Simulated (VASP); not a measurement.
# HfO2 (Fm-3m) in VASP: single point with PBE

Aim: the single point of HfO2 with PBE.

Everything below comes from runs of VASP 6.6.1. Logs are shortened: lines on timing, memory, paths and dates and some standing lists are left out, and cuts for length are marked.

## (1) The cell of the first run

It takes space group Fm-3m (No. 225, cubic). Conventional cell: a = 5.115 Å, b = 5.115 Å, c = 5.115 Å, α = 90.00°, β = 90.00°, γ = 90.00°. Hf (site symmetry m-3m) has 8 O at 2.21 Å within 2.9 Å. O (site symmetry -43m) has 4 Hf at 2.21 Å and 6 O at 2.56 Å within 2.9 Å.

## (2) Single point, PBE

The input, INCAR:

```
SYSTEM = HfO2
PREC     = Accurate       ! precision mode
ENCUT    = 600            ! plane-wave cutoff, eV
EDIFF    = 1E-6           ! SCF threshold, eV
ISMEAR   = 1              ! smearing method
SIGMA    = 0.05           ! smearing width, eV
LREAL    = .False.        ! projectors in reciprocal space
LASPH    = .True.         ! aspherical terms in the spheres
NELM     = 120            ! most SCF steps
ALGO     = Normal         ! electronic algorithm
ISIF     = 2              ! what is computed and relaxed
LWAVE    = .False.        ! write WAVECAR
LCHARG   = .False.        ! write CHGCAR
GGA      = PE             ! functional
NBANDS   = 18             ! bands
GGA_COMPAT= .False.
```

The input, KPOINTS:

```
Automatic mesh
0
Gamma
  6 6 6
  0 0 0
```

The input, POSCAR:

```
HfO2
1.0
    0.0000000000      2.5575000000      2.5575000000
    2.5575000000      0.0000000000      2.5575000000
    2.5575000000      2.5575000000      0.0000000000
Hf O
1 2
Direct
    0.0000000000      0.0000000000      0.0000000000
    0.2500000000      0.2500000000      0.2500000000
    0.7500000000      0.7500000000      0.7500000000
```

Potentials or basis: VASP PAW PBE potentials, release 64 (Hf_pv, O).

On the command line:

```
$ cat potpaw_PBE.64/Hf_pv/POTCAR potpaw_PBE.64/O/POTCAR > POTCAR
$ mpirun -np 1 vasp_std > vasp.out
```

OUTCAR:

```text
SYSTEM = HfO2
   PREC = Accurate
   ENCUT = 600
   EDIFF = 1E-6
   ISMEAR = 1
   LREAL = .False.
   LASPH = .True.
   NELM = 120
   ISIF = 2
   GGA = PE

 ion  position               nearest neighbor table
   1  0.000  0.000  0.000-   3 2.21   3 2.21   3 2.21   2 2.21   3 2.21   2 2.21   2 2.21   2 2.21

   2  0.250  0.250  0.250-   1 2.21   1 2.21   1 2.21   1 2.21
   3  0.750  0.750  0.750-   1 2.21   1 2.21   1 2.21   1 2.21

  LATTYP: Found a face centered cubic cell.
 ALAT       =     5.1150000000

  Lattice vectors:

 A1 = (   0.0000000000,   2.5575000000,   2.5575000000)
 A2 = (   2.5575000000,   0.0000000000,   2.5575000000)
 A3 = (   2.5575000000,   2.5575000000,   0.0000000000)

Analysis of symmetry for initial positions (statically):
=====================================================================
 Subroutine PRICEL returns:
 Original cell was already a primitive cell.

 Routine SETGRP: Setting up the symmetry group for a
 face centered cubic supercell.

 Subroutine GETGRP returns: Found 48 space group operations
 (whereof 48 operations were pure point group operations)
 out of a pool of 48 trial point group operations.

The static configuration has the point symmetry O_h .

Analysis of symmetry for dynamics (positions and initial velocities):
=====================================================================
 Subroutine PRICEL returns:
 Original cell was already a primitive cell.

 Routine SETGRP: Setting up the symmetry group for a
 face centered cubic supercell.

 Subroutine GETGRP returns: Found 48 space group operations
 (whereof 48 operations were pure point group operations)
 out of a pool of 48 trial point group operations.

The dynamic configuration has the point symmetry O_h .

 Subroutine INISYM returns: Found 48 space group operations
 (whereof 48 operations are pure point group operations),
 and found     1 'primitive' translations

----------------------------------------------------------------------------------------

                                     Primitive cell

  volume of cell :      33.4562

  direct lattice vectors                    reciprocal lattice vectors
     0.000000000  2.557500000  2.557500000    -0.195503421  0.195503421  0.195503421
     2.557500000  0.000000000  2.557500000     0.195503421 -0.195503421  0.195503421
     2.557500000  2.557500000  0.000000000     0.195503421  0.195503421 -0.195503421

  length of vectors
     3.616851186  3.616851186  3.616851186     0.338621859  0.338621859  0.338621859

  position of ions in fractional coordinates (direct lattice)
     0.000000000  0.000000000  0.000000000
     0.250000000  0.250000000  0.250000000
     0.750000000  0.750000000  0.750000000

  ion indices of the primitive-cell ions
   primitive index   ion index
                 1           1
                 2           2
                 3           3

----------------------------------------------------------------------------------------

 KPOINTS: Automatic mesh

Automatic generation of k-mesh.
 Grid dimensions read from file:
 generate k-points for:    6    6    6

 Generating k-lattice:

  Cartesian coordinates                     Fractional coordinates (reciprocal lattice)
    -0.032583904  0.032583904  0.032583904     0.166666667  0.000000000  0.000000000
     0.032583904 -0.032583904  0.032583904     0.000000000  0.166666667  0.000000000
     0.032583904  0.032583904 -0.032583904     0.000000000  0.000000000  0.166666667

  Length of vectors
     0.056436976  0.056436976  0.056436976

  Shift w.r.t. Gamma in fractional coordinates (k-lattice)
     0.000000000  0.000000000  0.000000000

 Subroutine IBZKPT returns following result:
 ===========================================

 Found     16 irreducible k-points:

 Following reciprocal coordinates:
            Coordinates               Weight
  0.000000  0.000000  0.000000      1.000000
  0.166667  0.000000  0.000000      8.000000
  0.333333  0.000000  0.000000      8.000000
  0.500000  0.000000  0.000000      4.000000
  0.166667  0.166667  0.000000      6.000000
  0.333333  0.166667  0.000000     24.000000
[... 8 lines left out ...]
 -0.333333  0.333333  0.166667     24.000000
 -0.333333  0.500000  0.166667     12.000000
   k-points           NKPTS =     16   k-points in BZ     NKDIM =     16   number of bands    NBANDS=     18
   number of dos      NEDOS =    301   number of ions     NIONS =      3
   total plane-waves  NPLWV =  27000
   dimension x,y,z NGX =    30 NGY =   30 NGZ =   30
   dimension x,y,z NGXF=    60 NGYF=   60 NGZF=   60
   ions per type =               1   2
   NGX,Y,Z   is equivalent  to a cutoff of  13.79, 13.79, 13.79 a.u.
   NGXF,Y,Z  is equivalent  to a cutoff of  27.58, 27.58, 27.58 a.u.
 SYSTEM =  HfO2
   PREC   = accura    normal or accurate (medium, high low for compatibility)
   ISTART =      0    job   : 0-new  1-cont  2-samecut
   ICHARG =      2    charge: 1-file 2-atom 10-const
   ISPIN  =      1    spin polarized calculation?
   LNONCOLLINEAR =      F non collinear calculations
   LSORBIT =      F    spin-orbit coupling
   LASPH  =      T    aspherical Exc in radial PAW
   ENCUT  =  600.0 eV  44.10 Ry    6.64 a.u.   7.22  7.22  7.22*2*pi/ulx,y,z
   NELM   =    120;   NELMIN=  2; NELMDL= -5     # of ELM steps
   EDIFF  = 0.1E-05   stopping-criterion for ELM
   LREAL  =      F    real-space projection
   EDIFFG = 0.1E-04   stopping-criterion for IOM
   NSW    =      0    number of steps for IOM
   IBRION =     -1    ionic relax: 0-MD 1-quasi-New 2-CG
   NFREE  =      0    steps in history (QN), initial steepest desc. (CG)
   ISIF   =      2    stress and relaxation
   ISYM   =      2    0-nonsym 1-usesym 2-fastsym
   POTIM  = 0.5000    time-step for ionic-motion
   TEBEG  =    0.0;   TEEND  =   0.0 temperature during run
   PSTRESS=    0.0 pullay stress
   NELECT =      22.0000    total number of electrons
   NUPDOWN=      -1.0000    fix difference up-down
   EMIN   =  10.00;   EMAX   =-10.00  energy-range for DOS
   EFERMI =   0.00;   METHOD = LEGACY
   ISMEAR =     1;   SIGMA  =   0.05  broadening in eV -4-tet -1-fermi 0-gaus
   EFERMI_NEDOS =   21; number of points for ismear=-14 and -15
   IALGO  =     38    algorithm
   IMIX   =      4    mixing-type and parameters
     AMIX     =   0.40;   BMIX     =  1.00
     AMIX_MAG =   1.60;   BMIX_MAG =  1.00
  volume/ion in A,a.u.               =      11.15        75.26
  Fermi-wavevector in a.u.,A,eV,Ry     =   1.423607  2.690227 27.574337  2.026657
  Thomas-Fermi vector in A             =   2.544186
   LORBIT       =      0    0 simple, 1 ext, 2 COOP (PROOUT), +10 PAW based schemes
   GGA     = PE    functional components
   LHFCALC =     F    Hartree Fock is set to
   AEXX    =    0.0000 exact exchange contribution
   IVDW    =     0    specifies the selected vdW correction
   LEPSILON=     F    determine dielectric tensor
   LRPA    =     F    only Hartree local field effects (RPA)
 non-spin polarized calculation
 Methfessel and Paxton  Order N= 1 SIGMA  =   0.05
  energy-cutoff  :      600.00
  volume of cell :       33.46
 maximum number of plane-waves:      1139
 NGX is ok and might be reduce to    30
   NGX = 15   NGY = 15   NGZ = 15

 number of electron      21.9999993 magnetization

 Free energy of the ion-electron system (eV)
  ---------------------------------------------------
  ext. energy  EPLUGINS =         0.00000000
  ---------------------------------------------------
  free energy    TOTEN  =       -30.23884328 eV

  energy without entropy =      -30.23888356  energy(sigma->0) =      -30.23885671

 E-fermi :   4.0948     XC(G=0): -11.6970

 val. band max:        4.0527447221   @ k =   0.5000   0.5000   0.0000
 cond. band min:       7.7834988547   @ k =   0.5000   0.5000   0.0000
 fundamental gap:      3.7307541326
 Fermi energy:         4.0948381944

 k-point     1 :       0.0000    0.0000    0.0000
  band No.  band energies     occupation
      1     -25.7569      2.00000
      2     -25.7569      2.00000
      3     -25.7569      2.00000
      4     -14.5148      2.00000
      5     -11.6141      2.00000
      6      -1.1288      2.00000
[... 10 lines left out ...]
     17      14.1434      0.00000
     18      17.3884      0.00000

 k-point     2 :       0.1667    0.0000    0.0000
  band No.  band energies     occupation
      1     -25.8569      2.00000
      2     -25.7680      2.00000
      3     -25.7680      2.00000
      4     -14.1827      2.00000
      5     -11.8772      2.00000
      6      -0.8789      2.00000
[... 10 lines left out ...]
     17      13.7409      0.00000
     18      17.1326      0.00000

 k-point     3 :       0.3333    0.0000    0.0000
  band No.  band energies     occupation
      1     -26.0470      2.00000
      2     -25.7901      2.00000
      3     -25.7901      2.00000
      4     -13.5501      2.00000
      5     -12.2661      2.00000
      6      -0.3646      2.00000
[... 10 lines left out ...]
     17      13.3963      0.00000
     18      15.9344      0.00000

 k-point     4 :       0.5000    0.0000    0.0000
  band No.  band energies     occupation
      1     -26.1376      2.00000
      2     -25.8011      2.00000
      3     -25.8011      2.00000
      4     -13.3210      2.00000
      5     -12.3225      2.00000
      6      -0.1172      2.00000
[... 207 lines left out ...]
      4     -12.9909      2.00000
      5     -12.5672      2.00000
      6      -0.7853      2.00000
[... 10 lines left out ...]
     17      14.7445      0.00000
     18      17.1462      0.00000

 k-point    15 :      -0.3333    0.3333    0.1667
  band No.  band energies     occupation
      1     -26.0542      2.00000
      2     -25.9630      2.00000
      3     -25.8428      2.00000
      4     -12.8272      2.00000
      5     -12.5752      2.00000
      6      -0.7770      2.00000
[... 10 lines left out ...]
     17      15.6965      0.00000
     18      17.0694      0.00000

 k-point    16 :      -0.3333    0.5000    0.1667
  band No.  band energies     occupation
      1     -26.0880      2.00000
      2     -25.9413      2.00000
      3     -25.8672      2.00000
      4     -12.7409      2.00000
      5     -12.5752      2.00000
      6      -1.6630      2.00000
[... 10 lines left out ...]
     17      16.9357      0.00000
     18      17.3369      0.00000

------------------------ aborting loop because EDIFF is reached ----------------------------------------

  FORCE on cell =-STRESS in cart. coord.  units (eV):
  Direction    XX          YY          ZZ          XY          YZ          ZX
  --------------------------------------------------------------------------------------
  -------------------------------------------------------------------------------------
  Total       -1.3025654     -1.3025654     -1.3025654      0.0000000      0.0000000     -0.0000000
  in kB      -62.3782508    -62.3782508    -62.3782508      0.0000000      0.0000000     -0.0000000
  external PRESSURE =     -62.3782508 kB  Pullay stress =       0.0000000 kB

 VOLUME and BASIS-vectors are now :
 -----------------------------------------------------------------------------
  energy-cutoff  :      600.00
  volume of cell :       33.46
      direct lattice vectors                 reciprocal lattice vectors
     0.000000000  2.557500000  2.557500000    -0.195503421  0.195503421  0.195503421
     2.557500000  0.000000000  2.557500000     0.195503421 -0.195503421  0.195503421
     2.557500000  2.557500000  0.000000000     0.195503421  0.195503421 -0.195503421

 POSITION                                       TOTAL-FORCE (eV/Angst)
 -----------------------------------------------------------------------------------
      0.00000      0.00000      0.00000        -0.000000     -0.000000     -0.000000
      1.27875      1.27875      1.27875         0.000000     -0.000000      0.000000
      3.83625      3.83625      3.83625         0.000000      0.000000     -0.000000
 -----------------------------------------------------------------------------------
    total drift:                                0.000000     -0.000000      0.000000

  FREE ENERGIE OF THE ION-ELECTRON SYSTEM (eV)
  ---------------------------------------------------
  free  energy   TOTEN  =       -30.2388432816 eV

  energy  without entropy=      -30.2388835567  energy(sigma->0) =      -30.23885671
```

It took 9.4 s on 1 thread of Intel Xeon 8481C, shared host; peak memory 0.17 GiB.

Results:

```yaml
Free_energy: -30.2388 eV
Pressure: -6.2 GPa
Band_gap_on_the_k_mesh: 3.73 eV
```

Caveat: the cell stands under tension; spin-orbit coupling is left out, which moves the levels of the heavy elements. A k mesh can miss the band edges.
